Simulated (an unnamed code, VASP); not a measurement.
## LaAl5Cl in VASP and in the unnamed code

```xyz
7
Lattice="4.3581 0.0000 0.0000 0.0000 4.3581 0.0000 0.0000 0.0000 7.0658" Properties=species:S:1:pos:R:3 pbc="T T T"
La    0.0000    0.0000    0.0000
Al    0.0000    2.1791    2.1651
Al    0.0000    2.1791    4.9007
Al    2.1791    0.0000    2.1651
Al    2.1791    0.0000    4.9007
Al    2.1791    2.1791    0.0000
Cl    0.0000    0.0000    3.5329
```

Change from the starting cell: species swapped into the PrIn5Rh type (P4/mmm, No. 123).

Alike in both runs: task relaxation of cell and atoms; functional PBE; k mesh 4 × 4 × 4; occupations gaussian, width 0.1 eV; no spin polarisation.

```csv
,VASP,unnamed code
version,VASP 6.6.1,unnamed code
potentials or method,"VASP PAW PBE potentials, release 64 (La, Al, Cl), cutoff 600 eV","scalar-relativistic, plane waves, PAW"
valence electrons in the cell,33,33
```

|  | VASP | unnamed code | unnamed code less VASP |
| --- | --- | --- | --- |
| gap on the k mesh at the Fermi level, each at its own relaxed structure (eV) | none | none | - |
| relaxed volume (Å³/atom) | 23.01 | 22.89 | -0.118 |
| relaxed length of the cell vector where the two differ most in proportion (Å) | 6.381 | 6.425 | +0.0439 |

A gap of «none» marks a metal or a gap that the smearing closes.

The k mesh is coarse, so the values compare programs but aren't converged. Spin-orbit coupling is off throughout. Noted on VASP's run: the volume moved by over 15 %.

Run times:

- unnamed code: 33 s of wall time on 1 thread of an Arm Neoverse V1, started by `dft run input.yaml --threads 1 --pin off --max-ram 2048MiB --backend cpu --events-out ev --progress --plain --runs-dir out`.

Each time is that of a single run on a host shared with other jobs, which can slow it. The unnamed code's time covers its whole relaxation, of 7 steps. The unnamed code was a development build.
